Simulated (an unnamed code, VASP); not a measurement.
**GaAs in VASP and in the unnamed code**

```xyz
2
Lattice="0.0407 2.8314 2.8314 2.8314 0.0407 2.8314 2.8314 2.8314 0.0407" Properties=species:S:1:pos:R:3 pbc="T T T"
Ga    0.0055    0.0055    0.0055
As    1.4204    1.4204    1.4204
```

Change from the starting cell: strained cell.

Alike in both runs: functional r2SCAN; k mesh 9 × 9 × 9; occupations gaussian, width 0.02 eV; no spin polarisation.

The unnamed code relaxed the structure, and its values are those at the end. VASP's run is a single point on that final structure, the one shown.

```csv
,VASP,unnamed code
version,VASP 6.6.1,unnamed code
potentials or method,"VASP PAW PBE potentials, release 64 (Ga_d, As), cutoff 550 eV","scalar-relativistic, plane waves, PAW"
valence electrons in the cell,18,28
```

|  | VASP | unnamed code | unnamed code less VASP |
| --- | --- | --- | --- |
| gap on the k mesh at the Fermi level (eV) | 1.05 | 1.07 | +0.020 |
| least direct gap on the mesh (eV) | 1.05 | 1.07 | +0.020 |
| pressure (GPa) | 1.9 | 1.8 | -0.11 |

VASP's potentials were made for PBE, not for r2SCAN. VASP's potentials hold 18 valence electrons a cell and the unnamed code's 28, so a difference there can come from the potentials and not from the codes. The unnamed code's warnings: stress scf threshold loose.

Time and hardware:

- unnamed code: 15 s of wall time on 4 threads of an Intel Xeon Platinum 8259CL (Skylake/Cascade Lake), started by `dft run input.yaml --threads 4 --pin off --max-ram 8192MiB --backend cpu --events-out ev --progress --plain --runs-dir out`.

Each run was timed once on a shared host, so it is rough. The unnamed code's time covers its whole relaxation, of 2 steps. The unnamed code was a development build.
